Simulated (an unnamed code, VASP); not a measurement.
As: VASP beside the unnamed code

File INCAR:

```
  PREC = Accurate
  ENCUT = 520
  EDIFF = 1E-6
  ISMEAR = -1
  SIGMA = 0.08
  LREAL = False
  LASPH = True
  NELM = 150
  ALGO = Normal
  ISIF = 2
  LWAVE = False
  LCHARG = False
  MAGMOM = 0 0 0 0 0 0
  LORBIT = 11
  LSORBIT = True
  GGA_COMPAT = False
  LORBMOM = True
  GGA = PE
  NBANDS = 22
```

KPOINTS

```
regular mesh
0
Gamma
  15 15 8
```

Contents of POSCAR:

```
As
1.0
    2.9825076193      0.0000000000      0.0000000000
   -1.4912538096      2.5829273653      0.0000000000
    0.0000000000      0.0000000000      5.0051600841
As
2
Direct
    0.3333333333      0.6666666667      0.2500000000
    0.6666666667      0.3333333333      0.7500000000
```

Input for the unnamed code:

```yaml
crystal:
  lattice:
    - [2.9825076193, 0.0, 0.0]
    - [-1.4912538096, 2.5829273653, 0.0]
    - [0.0, 0.0, 5.0051600841]
  atoms:
    - { symbol: As, position: [0.3333333333, 0.6666666667, 0.25] }
    - { symbol: As, position: [0.6666666667, 0.3333333333, 0.75] }
kpoints:
  mp_grid: { grid: [15, 15, 8] }
  band_path:
    path:
      - [0.0, 0.0, 0.0]
      - [0.5, 0.0, 0.0]
      - [0.3333333333, 0.3333333333, 0.0]
      - [0.0, 0.0, 0.0]
      - [0.0, 0.0, 0.5]
      - [0.5, 0.0, 0.5]
      - [0.3333333333, 0.3333333333, 0.5]
      - [0.0, 0.0, 0.5]
      - [0.5, 0.0, 0.5]
    npoints: 5
scf:
  occupations: { method: fermi_dirac, width: 0.08 }
hamiltonian:
  xc: pbe
  pseudopotentials: { kind: all_electron, lapw: { basis_error: 0.001 } }
output:
  forces: true
  stress: true
  eigenvalues: true
magnetization:
  noncollinear: true
  spin_orbit: true
```

Alike in both runs: task single point; functional PBE; k mesh 15 × 15 × 8; occupations fermi-dirac, width 0.08 eV; non-collinear spin, spin-orbit coupling.

|  | VASP | unnamed code |
| --- | --- | --- |
| version | VASP 6.6.1 | unnamed code |
| potentials or method | VASP PAW PBE potentials, release 64 (As), cutoff 520 eV | all-electron LAPW |

|  | VASP | unnamed code | unnamed code less VASP |
| --- | --- | --- | --- |
| pressure (GPa) | 0.1 | 0.1 | -0.04 |

The unnamed code ran all-electron here, and VASP with PAW potentials.
